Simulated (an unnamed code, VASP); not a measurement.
# Sr: VASP beside the unnamed code

Contents of INCAR:

```
ALGO = Fast ; EDIFF = 1E-6
ENCUT = 520 ; GGA = PE
ISIF = 2 ; ISMEAR = 0
LASPH = True ; LCHARG = False
LREAL = False ; LWAVE = False
NBANDS = 17 ; NELM = 60
PREC = Accurate ; SIGMA = 0.15
```

KPOINTS

```
k-points
0
Gamma
  12 12 6
```

File POSCAR:

```
Sr
1.0
    4.3424423230      0.0000000000      0.0000000000
   -2.1712211615      3.7606653662      0.0000000000
    0.0000000000      0.0000000000      6.7678499241
Sr
2
Direct
    0.3333333333      0.6666666667      0.2500000000
    0.6666666667      0.3333333333      0.7500000000
```

Input for the unnamed code:

```yaml
crystal:
  lattice:
    - [4.342442323, 0.0, 0.0]
    - [-2.1712211615, 3.7606653662, 0.0]
    - [0.0, 0.0, 6.7678499241]
  atoms:
    - { symbol: Sr, position: [0.3333333333, 0.6666666667, 0.25] }
    - { symbol: Sr, position: [0.6666666667, 0.3333333333, 0.75] }
basis:
  ecutwfc: 420
kpoints:
  mp_grid: { grid: [12, 12, 6] }
hamiltonian:
  xc: pbe
scf:
  occupations: { method: gaussian, width: 0.15 }
output:
  forces: true
  stress: true
  eigenvalues: true
```

Change from the starting cell: strain +e along x and -e along y +0.0000, strain +e along z and -e/2 along x and y -0.0350.

Alike in both runs: task single point; functional PBE; k mesh 12 × 12 × 6; occupations gaussian, width 0.15 eV; no spin polarisation.

|  | VASP | unnamed code |
| --- | --- | --- |
| version | VASP 6.6.1 | unnamed code |
| potentials or method | VASP PAW PBE potentials, release 64 (Sr_sv) | scalar-relativistic, plane waves, PAW |
| plane-wave cutoff (eV) | 520 | 420 |
| valence electrons in the cell | 20 | 20 |

|  | VASP | unnamed code | unnamed code less VASP |
| --- | --- | --- | --- |
| gap on the k mesh at the Fermi level (eV) | none | none | - |
| pressure (GPa) | 0.0 | 0.0 | -0.01 |
| traceless stress, the component that is largest in VASP (GPa) | 0.66 | 0.66 | -0.002 |

A gap of «none» marks a metal or a gap that the smearing closes.

Time and hardware:

- unnamed code: 6.1 s of wall time on 1 thread of an Arm Neoverse V1, started by `dft run input.yaml --threads 1 --pin off --max-ram 2048MiB --backend cpu --events-out ev --progress --plain --runs-dir out`.

Each run was timed once on a shared host, so it is rough. A run may also have computed things that aren't shown. The unnamed code was a development build.
